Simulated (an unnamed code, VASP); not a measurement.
**Two plane-wave programs on Te**

INCAR

```
PREC = Accurate ; ENCUT = 520
EDIFF = 1E-6 ; ISMEAR = -1
SIGMA = 0.1 ; LREAL = False
LASPH = True ; NELM = 100
ALGO = Normal ; ISIF = 2
LWAVE = False ; LCHARG = False
GGA = CA ; NBANDS = 16
```

The input KPOINTS:

```
regular mesh
0
Gamma
  8 8 11
```

File POSCAR:

```
Te
1.0
    5.6000221452      0.0000000000      0.0000000000
   -2.8000110726      4.8497614395      0.0000000000
    0.0000000000      0.0000000000      3.3480265352
Te
3
Direct
    1.0000000000      0.0000000000      0.0000000000
    0.3333333333      0.6666666667      0.5000000000
    0.6666666667      0.3333333333      0.5000000000
```

Input for the unnamed code:

```yaml
crystal:
  lattice:
    - [5.6000221452, 0.0, 0.0]
    - [-2.8000110726, 4.8497614395, 0.0]
    - [0.0, 0.0, 3.3480265352]
  atoms:
    - { symbol: Te, position: [1.0, 0.0, 0.0] }
    - { symbol: Te, position: [0.3333333333, 0.6666666667, 0.5] }
    - { symbol: Te, position: [0.6666666667, 0.3333333333, 0.5] }
hamiltonian:
  xc: lda
  pseudopotentials:
    kind: paw
    paw:
      Te: "pseudopotentials/Te.paw"
basis:
  ecutwfc: 420
  fft_grid_basis: typed
kpoints:
  mp_grid: { grid: [8, 8, 11], shift: [0, 0, 0] }
magnetization:
  spin_polarized: false
scf:
  occupations: { method: fermi_dirac, width: 0.1 }
  lower_state_search: "off"
output:
  stress: true
```

Alike in both runs: task single point; functional LDA; k mesh 8 × 8 × 11; occupations fermi-dirac, width 0.1 eV; no spin polarisation.

|  | VASP | unnamed code |
| --- | --- | --- |
| version | VASP 6.6.1 | unnamed code |
| potentials or method | VASP PAW LDA potentials, release 64 (Te) | plane waves (420 eV) with PAW, scalar-relativistic |
| plane-wave cutoff (eV) | 520 | 420 |
| valence electrons in the cell | 18 | 48 |

|  | VASP | unnamed code | unnamed code less VASP |
| --- | --- | --- | --- |
| pressure (GPa) | -5.7 | -5.7 | 0.00 |
| traceless stress, the component that is largest in VASP (GPa) | -1.15 | -1.14 | +0.007 |

The unnamed code warns that its potentials were made for another functional, while VASP's fit it. LDA's correlation is that of Perdew and Zunger in VASP and of Perdew and Wang (1992) in the unnamed code. VASP's potentials hold 18 valence electrons a cell and the unnamed code's 48, so a difference there can come from the potentials and not from the codes.

Spin-orbit coupling is off throughout.
